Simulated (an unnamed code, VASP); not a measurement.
One calculation of Ti3Al, two programs

INCAR

```
  PREC = Accurate
  ENCUT = 520
  EDIFF = 1E-6
  ISMEAR = 0
  SIGMA = 0.15
  LREAL = False
  LASPH = True
  NELM = 100
  ALGO = Fast
  ISIF = 2
  LWAVE = False
  LCHARG = True
  GGA = PS
  LELF = True
  LVHAR = True
  NBANDS = 28
```

Contents of KPOINTS:

```
regular mesh
0
Gamma
  15 15 6
```

The input POSCAR:

```
Ti3Al
1.0
    2.9770768115      0.0000000000      0.0000000000
   -1.4885384057      2.5782241478      0.0000000000
    0.0000000000      0.0000000000      8.6442402299
Ti Al
3 1
Direct
    0.6666666667      0.3333333333      0.0000000000
    0.3333333333      0.6666666667      0.7621161197
    0.3333333333      0.6666666667      0.2378838803
    0.6666666667      0.3333333333      0.5000000000
```

Input for the unnamed code:

```yaml
crystal:
  lattice:
    - [2.9770768115, 0.0, 0.0]
    - [-1.4885384057, 2.5782241478, 0.0]
    - [0.0, 0.0, 8.6442402299]
  atoms:
    - { symbol: Ti, position: [0.6666666667, 0.3333333333, 0.0] }
    - { symbol: Ti, position: [0.3333333333, 0.6666666667, 0.7621161197] }
    - { symbol: Ti, position: [0.3333333333, 0.6666666667, 0.2378838803] }
    - { symbol: Al, position: [0.6666666667, 0.3333333333, 0.5] }
basis:
  ecutwfc: 520.0
kpoints:
  mp_grid: { grid: [15, 15, 6] }
hamiltonian:
  xc: pbesol
  pseudopotentials: { kind: paw, paw: { folder: soft_1 } }
scf:
  occupations: { method: gaussian, width: 0.15 }
output:
  forces: true
  stress: true
  eigenvalues: true
```

Alike in both runs: task single point; functional PBEsol; k mesh 15 × 15 × 6; occupations gaussian, width 0.15 eV; no spin polarisation.

```csv
,VASP,unnamed code
version,VASP 6.6.1,unnamed code
potentials or method,"VASP PAW PBE potentials, release 64 (Ti_sv, Al)","scalar-relativistic, plane waves, PAW"
plane-wave cutoff (eV),520,520
valence electrons in the cell,39,39
```

```csv
,VASP,unnamed code,unnamed code less VASP
gap on the k mesh at the Fermi level (eV),none,none,-
pressure (GPa),1.4,1.6,+0.15
"traceless stress, the component that is largest in VASP (GPa)",8.93,8.92,-0.013
rms of the force components (eV/Å),0.369,0.375,+0.0057
```

VASP's potentials were made for PBE, not for PBEsol, and the unnamed code warns of the same on its side. Atom by atom the forces differ by 0.006 eV/Å (rms over components). A gap of «none» marks a metal or a gap that the smearing closes.

Time and hardware:

- unnamed code: 18 s of wall time on 2 threads of an Arm Neoverse N1, started by `dft run input.yaml --threads 2 --pin off --max-ram 4096MiB --backend cpu --events-out ev --progress --plain --runs-dir out`.

Each run was timed once on a host shared with other jobs, which can slow it. A time includes anything else that the run computed. The unnamed code was a development build. These times show the scale of the cost.
